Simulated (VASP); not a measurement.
# Te2W in VASP: single point with PBEsol+D4

Aim: the single point of Te2W with PBEsol+D4.

All numbers are computed with VASP 6.6.1; they aren't measurements. Logs are shortened: lines on timing, memory, paths and dates and some standing lists are left out, and cuts for length are marked.

### 1 The cell of the first run

The cell holds a slab with vacuum, 3 atoms: a = 3.402 Å, b = 3.402 Å, c = 24.700 Å, α = 90.00°, β = 90.00°, γ = 120.00°.

### 2 Single point, PBEsol+D4

The input, INCAR:

```
SYSTEM = Te2W
PREC     = Accurate       ! precision mode
ENCUT    = 400            ! plane-wave cutoff, eV
EDIFF    = 1E-6           ! SCF threshold, eV
ISMEAR   = 0              ! smearing method
SIGMA    = 0.04           ! smearing width, eV
LREAL    = .FALSE.        ! projectors in reciprocal space
LASPH    = .TRUE.         ! aspherical terms in the spheres
NELM     = 120            ! most SCF steps
ALGO     = Normal         ! electronic algorithm
ISIF     = 2              ! what is computed and relaxed
LWAVE    = .FALSE.        ! write WAVECAR
LCHARG   = .TRUE.         ! write CHGCAR
LDIPOL   = .TRUE.       
IDIPOL   = 3            
DIPOL    = 0.5 0.5 0.370
GGA      = PS             ! functional
IVDW     = 13             ! dispersion correction
LELF     = .TRUE.         ! ELF
LVHAR    = .TRUE.       
LVACPOTAV= .TRUE.       
NBANDS   = 20             ! bands
GGA_COMPAT= .FALSE.      
NELMDL   = -8
```

The input, KPOINTS:

```
regular mesh
0
G
  12 12 1
  0 0 0
```

The input, POSCAR:

```
Te2W
1.0
    3.4015266081      0.0000000000      0.0000000000
   -1.7007633041      2.9458084543      0.0000000000
    0.0000000000      0.0000000000     24.7000000000
Te W
2 1
Direct
    0.6666666667      0.3333333333      0.2956840435
    0.6666666667      0.3333333333      0.4453210758
    0.3333333333      0.6666666667      0.3704535013
```

Potentials or basis: VASP PAW PBE potentials, release 64 (Te, W_sv).

Command:

```
cat potpaw_PBE.64/Te/POTCAR potpaw_PBE.64/W_sv/POTCAR > POTCAR
mpirun -np 1 vasp_std > vasp.out
```

OUTCAR:

```text
SYSTEM = Te2W
   PREC = Accurate
   ENCUT = 400
   EDIFF = 1E-6
   ISMEAR = 0
   LREAL = .FALSE.
   LASPH = .TRUE.
   NELM = 120
   ISIF = 2
   GGA = PS
   IVDW = 13
   NELMDL = -8

 ion  position               nearest neighbor table
   1  0.667  0.333  0.296-   3 2.70   3 2.70   3 2.70
   2  0.667  0.333  0.445-   3 2.70   3 2.70   3 2.70
   3  0.333  0.667  0.370-   1 2.70   1 2.70   1 2.70   2 2.70   2 2.70   2 2.70

  LATTYP: Found a hexagonal cell.
 ALAT       =     3.4015266081
 C/A-ratio  =     7.2614454760

  Lattice vectors:

 A1 = (   3.4015266081,   0.0000000000,   0.0000000000)
 A2 = (  -1.7007633041,   2.9458084543,   0.0000000000)
 A3 = (   0.0000000000,   0.0000000000,  24.7000000000)

Analysis of symmetry for initial positions (statically):
=====================================================================
 Subroutine PRICEL returns:
 Original cell was already a primitive cell.

 Routine SETGRP: Setting up the symmetry group for a
 hexagonal supercell.

 Subroutine GETGRP returns: Found  6 space group operations
 (whereof  6 operations were pure point group operations)
 out of a pool of 24 trial point group operations.

The static configuration has the point symmetry C_3v.

Analysis of symmetry for dynamics (positions and initial velocities):
=====================================================================
 Subroutine PRICEL returns:
 Original cell was already a primitive cell.

 Routine SETGRP: Setting up the symmetry group for a
 hexagonal supercell.

 Subroutine GETGRP returns: Found  6 space group operations
 (whereof  6 operations were pure point group operations)
 out of a pool of 24 trial point group operations.

The dynamic configuration has the point symmetry C_3v.

 Subroutine INISYM returns: Found  6 space group operations
 (whereof  6 operations are pure point group operations),
 and found     1 'primitive' translations

----------------------------------------------------------------------------------------

                                     Primitive cell

  volume of cell :     247.5001

  direct lattice vectors                    reciprocal lattice vectors
     3.401526608  0.000000000  0.000000000     0.293985647  0.169732692  0.000000000
    -1.700763304  2.945808454  0.000000000     0.000000000  0.339465385  0.000000000
     0.000000000  0.000000000 24.700000000     0.000000000  0.000000000  0.040485830

  length of vectors
     3.401526608  3.401526608 24.700000000     0.339465385  0.339465385  0.040485830

  position of ions in fractional coordinates (direct lattice)
     0.666666667  0.333333333  0.295684044
     0.666666667  0.333333333  0.445321076
     0.333333333  0.666666667  0.370453501

  ion indices of the primitive-cell ions
   primitive index   ion index
                 1           1
                 2           2
                 3           3

----------------------------------------------------------------------------------------

 KPOINTS: regular mesh

Automatic generation of k-mesh.
 Grid dimensions read from file:
 generate k-points for:   12   12    1

 Generating k-lattice:

  Cartesian coordinates                     Fractional coordinates (reciprocal lattice)
     0.024498804  0.014144391  0.000000000     0.083333333  0.000000000  0.000000000
     0.000000000  0.028288782  0.000000000     0.000000000  0.083333333  0.000000000
     0.000000000  0.000000000  0.040485830     0.000000000  0.000000000  1.000000000

  Length of vectors
     0.028288782  0.028288782  0.040485830

  Shift w.r.t. Gamma in fractional coordinates (k-lattice)
     0.000000000  0.000000000  0.000000000

 Subroutine IBZKPT returns following result:
 ===========================================

 Found     19 irreducible k-points:

 Following reciprocal coordinates:
            Coordinates               Weight
  0.000000  0.000000  0.000000      1.000000
  0.083333 -0.000000  0.000000      6.000000
  0.166667  0.000000  0.000000      6.000000
  0.250000 -0.000000  0.000000      6.000000
  0.333333  0.000000  0.000000      6.000000
  0.416667  0.000000  0.000000      6.000000
[... 11 lines left out ...]
  0.333333  0.250000  0.000000     12.000000
  0.333333  0.333333  0.000000      2.000000
   k-points           NKPTS =     19   k-points in BZ     NKDIM =     19   number of bands    NBANDS=     20
   number of dos      NEDOS =    301   number of ions     NIONS =      3
   total plane-waves  NPLWV =  93312
   dimension x,y,z NGX =    24 NGY =   24 NGZ =  162
   dimension x,y,z NGXF=    48 NGYF=   48 NGZF=  324
   ions per type =               2   1
   NGX,Y,Z   is equivalent  to a cutoff of  11.73, 11.73, 10.90 a.u.
   NGXF,Y,Z  is equivalent  to a cutoff of  23.46, 23.46, 21.81 a.u.
 SYSTEM =  Te2W
   PREC   = accura    normal or accurate (medium, high low for compatibility)
   ISTART =      0    job   : 0-new  1-cont  2-samecut
   ICHARG =      2    charge: 1-file 2-atom 10-const
   ISPIN  =      1    spin polarized calculation?
   LNONCOLLINEAR =      F non collinear calculations
   LSORBIT =      F    spin-orbit coupling
   LASPH  =      T    aspherical Exc in radial PAW
   ENCUT  =  400.0 eV  29.40 Ry    5.42 a.u.   5.55  5.55 40.28*2*pi/ulx,y,z
   NELM   =    120;   NELMIN=  2; NELMDL= -8     # of ELM steps
   EDIFF  = 0.1E-05   stopping-criterion for ELM
   LREAL  =      F    real-space projection
   EDIFFG = 0.1E-04   stopping-criterion for IOM
   NSW    =      0    number of steps for IOM
   IBRION =     -1    ionic relax: 0-MD 1-quasi-New 2-CG
   NFREE  =      0    steps in history (QN), initial steepest desc. (CG)
   ISIF   =      2    stress and relaxation
   ISYM   =      2    0-nonsym 1-usesym 2-fastsym
   POTIM  = 0.5000    time-step for ionic-motion
   TEBEG  =    0.0;   TEEND  =   0.0 temperature during run
   PSTRESS=    0.0 pullay stress
   NELECT =      26.0000    total number of electrons
   NUPDOWN=      -1.0000    fix difference up-down
   EMIN   =  10.00;   EMAX   =-10.00  energy-range for DOS
   EFERMI =   0.00;   METHOD = LEGACY
   ISMEAR =     0;   SIGMA  =   0.04  broadening in eV -4-tet -1-fermi 0-gaus
   EFERMI_NEDOS =   21; number of points for ismear=-14 and -15
   IALGO  =     38    algorithm
   IMIX   =      4    mixing-type and parameters
     AMIX     =   0.40;   BMIX     =  1.00
     AMIX_MAG =   1.60;   BMIX_MAG =  1.00
  volume/ion in A,a.u.               =      82.50       556.74
  Fermi-wavevector in a.u.,A,eV,Ry     =   0.772457  1.459732  8.118452  0.596689
  Thomas-Fermi vector in A             =   1.874092
   LORBIT       =      0    0 simple, 1 ext, 2 COOP (PROOUT), +10 PAW based schemes
   GGA     = PS    functional components
   LHFCALC =     F    Hartree Fock is set to
   AEXX    =    0.0000 exact exchange contribution
   IVDW    =    13    specifies the selected vdW correction
   LEPSILON=     F    determine dielectric tensor
   LRPA    =     F    only Hartree local field effects (RPA)
 non-spin polarized calculation
 Gauss-broadening in eV      SIGMA  =   0.04
  energy-cutoff  :      400.00
  volume of cell :      247.50
 maximum number of plane-waves:      4565
 NGX is ok and might be reduce to    24
   NGX = 11   NGY = 11   NGZ = 81

 dipolmoment           0.000000      0.000000      0.000104 electrons x Angstroem

 number of electron      26.0000001 magnetization

 dipolmoment           0.000000      0.000000     -0.000164 electrons x Angstroem

 Free energy of the ion-electron system (eV)
  ---------------------------------------------------
  ext. energy  EPLUGINS =         0.00000000
  ---------------------------------------------------
  free energy    TOTEN  =       -20.97753075 eV

  energy without entropy =      -20.97753075  energy(sigma->0) =      -20.97753075

 E-fermi :  -0.7086     XC(G=0):  -3.5744

 val. band max:       -0.9022880019   @ k =   0.3333   0.3333   0.0000
 cond. band min:       0.3516938452   @ k =   0.1667   0.1667   0.0000
 fundamental gap:      1.2539818472
 Fermi energy:        -0.7086243886

 k-point     1 :       0.0000    0.0000    0.0000
  band No.  band energies     occupation
      1     -74.6270      2.00000
      2     -38.9355      2.00000
      3     -38.7699      2.00000
      4     -38.7699      2.00000
      5     -14.4151      2.00000
      6     -13.2688      2.00000
[... 12 lines left out ...]
     19       3.3858      0.00000
     20       3.9266      0.00000

 k-point     2 :       0.0833   -0.0000    0.0000
  band No.  band energies     occupation
      1     -74.6266      2.00000
      2     -38.9333      2.00000
      3     -38.7807      2.00000
      4     -38.7724      2.00000
      5     -14.2975      2.00000
      6     -13.1886      2.00000
[... 12 lines left out ...]
     19       3.5194      0.00000
     20       4.0641      0.00000

 k-point     3 :       0.1667    0.0000    0.0000
  band No.  band energies     occupation
      1     -74.6255      2.00000
      2     -38.9273      2.00000
      3     -38.8104      2.00000
      4     -38.7795      2.00000
      5     -13.9537      2.00000
      6     -12.9543      2.00000
[... 12 lines left out ...]
     19       3.8997      0.00000
     20       4.4110      0.00000

 k-point     4 :       0.2500   -0.0000    0.0000
  band No.  band energies     occupation
      1     -74.6239      2.00000
      2     -38.9191      2.00000
      3     -38.8505      2.00000
      4     -38.7891      2.00000
      5     -13.4134      2.00000
      6     -12.5887      2.00000
[... 12 lines left out ...]
     19       4.4872      0.00000
     20       4.9367      0.00000

 k-point     5 :       0.3333    0.0000    0.0000
  band No.  band energies     occupation
      1     -74.6223      2.00000
      2     -38.9109      2.00000
      3     -38.8904      2.00000
      4     -38.7986      2.00000
      5     -12.7423      2.00000
      6     -12.1462      2.00000
[... 12 lines left out ...]
     19       4.9328      0.00000
     20       4.9977      0.00000

 k-point     6 :       0.4167    0.0000    0.0000
  band No.  band energies     occupation
      1     -74.6211      2.00000
      2     -38.9193      2.00000
      3     -38.9049      2.00000
      4     -38.8056      2.00000
      5     -12.0931      2.00000
      6     -11.7429      2.00000
[... 12 lines left out ...]
     19       4.8514      0.00000
     20       5.2407      0.00000

 k-point     7 :       0.5000   -0.0000    0.0000
  band No.  band energies     occupation
      1     -74.6207      2.00000
      2     -38.9299      2.00000
      3     -38.9027      2.00000
      4     -38.8082      2.00000
      5     -11.7907      2.00000
      6     -11.5689      2.00000
[... 12 lines left out ...]
     19       4.8429      0.00000
     20       5.5794      0.00000
[... 162 lines left out ...]
 k-point    15 :       0.3333    0.1667    0.0000
  band No.  band energies     occupation
      1     -74.6207      2.00000
      2     -38.9098      2.00000
      3     -38.9028      2.00000
      4     -38.8286      2.00000
      5     -11.8750      2.00000
      6     -11.5922      2.00000
[... 12 lines left out ...]
     19       5.7722      0.00000
     20       5.9222      0.00000

 k-point    16 :       0.4167    0.1667    0.0000
  band No.  band energies     occupation
      1     -74.6204      2.00000
      2     -38.9168      2.00000
      3     -38.9009      2.00000
      4     -38.8330      2.00000
      5     -11.6044      2.00000
      6     -11.4331      2.00000
[... 12 lines left out ...]
     19       5.9290      0.00000
     20       5.9998      0.00000

 k-point    17 :       0.2500    0.2500    0.0000
  band No.  band energies     occupation
      1     -74.6207      2.00000
      2     -38.9028      2.00000
      3     -38.9003      2.00000
      4     -38.8383      2.00000
      5     -11.9014      2.00000
      6     -11.5999      2.00000
[... 12 lines left out ...]
     19       5.4349      0.00000
     20       6.0542      0.00000

 k-point    18 :       0.3333    0.2500    0.0000
  band No.  band energies     occupation
      1     -74.6202      2.00000
      2     -38.9023      2.00000
      3     -38.8998      2.00000
      4     -38.8544      2.00000
      5     -11.4973      2.00000
      6     -11.3513      2.00000
[... 12 lines left out ...]
     19       4.9530      0.00000
     20       6.1151      0.00000

 k-point    19 :       0.3333    0.3333    0.0000
  band No.  band energies     occupation
      1     -74.6199      2.00000
      2     -38.8987      2.00000
      3     -38.8895      2.00000
      4     -38.8738      2.00000
      5     -11.3495      2.00000
      6     -11.2561      2.00000
[... 12 lines left out ...]
     19       4.3976      0.00000
     20       6.1360      0.00000

------------------------ aborting loop because EDIFF is reached ----------------------------------------

  DFT-D4 for vdW energy calculation

  Edisp (eV):   -0.71931

  FORCE on cell =-STRESS in cart. coord.  units (eV):
  Direction    XX          YY          ZZ          XY          YZ          ZX
  --------------------------------------------------------------------------------------
  -------------------------------------------------------------------------------------
  Total       1.49673     1.49673     0.02361    -0.00000    -0.00000     0.00000
  in kB       9.68897     9.68897     0.15285    -0.00000    -0.00000     0.00000
  external pressure =        6.51 kB  Pullay stress =        0.00 kB

 VOLUME and BASIS-vectors are now :
 -----------------------------------------------------------------------------
  energy-cutoff  :      400.00
  volume of cell :      247.50
      direct lattice vectors                 reciprocal lattice vectors
     3.401526608  0.000000000  0.000000000     0.293985647  0.169732692  0.000000000
    -1.700763304  2.945808454  0.000000000     0.000000000  0.339465385  0.000000000
     0.000000000  0.000000000 24.700000000     0.000000000  0.000000000  0.040485830

 POSITION                                       TOTAL-FORCE (eV/Angst)
 -----------------------------------------------------------------------------------
      1.70076      0.98194      7.30340        -0.000000     -0.000000     -0.024126
      1.70076      0.98194     10.99943        -0.000000     -0.000000     -0.006183
     -0.00000      1.96387      9.15020         0.000000      0.000000      0.030309
 -----------------------------------------------------------------------------------
    total drift:                                0.000000     -0.000000      0.000041

  FREE ENERGIE OF THE ION-ELECTRON SYSTEM (eV)
  ---------------------------------------------------
  free  energy   TOTEN  =       -21.6968376676 eV

  energy  without entropy=      -21.6968376676  energy(sigma->0) =      -21.69683767

 vacuum level on the upper side and lower side of the slab         3.774         3.777
```

Run time: 92 s. Hardware: 1 thread of Intel Xeon 8259CL, shared host; peak memory 0.29 GiB.

Results:

```
Free energy                : -21.6968 eV
Largest force              : 0.030 eV/Å
Band gap on the k mesh     : 1.25 eV (least direct gap 1.55 eV)
Dispersion energy per atom : -0.240 eV
```

Forces on the atoms (eV/Å):
```
Te   0.000  0.000 -0.024
Te   0.000  0.000 -0.006
W    0.000  0.000  0.030
```

Levels at points of the mesh, in eV from the valence-band top:
```csv
k point,band 9,band 10,band 11,band 12,band 13,band 14,band 15,band 16,band 17,band 18
"(0.00, 0.00, 0.00)",-1.59,-1.59,-0.92,-0.61,-0.61,3.62,3.62,3.89,3.89,3.99
"(0.50, 0.00, 0.00)",-3.74,-2.36,-2.08,-1.09,-0.13,2.14,2.22,3.36,3.51,4.23
```

Caveat: the PAW data sets were made with another functional, which shifts forces and pressure a little; spin-orbit coupling is left out, which moves the levels of the heavy elements.
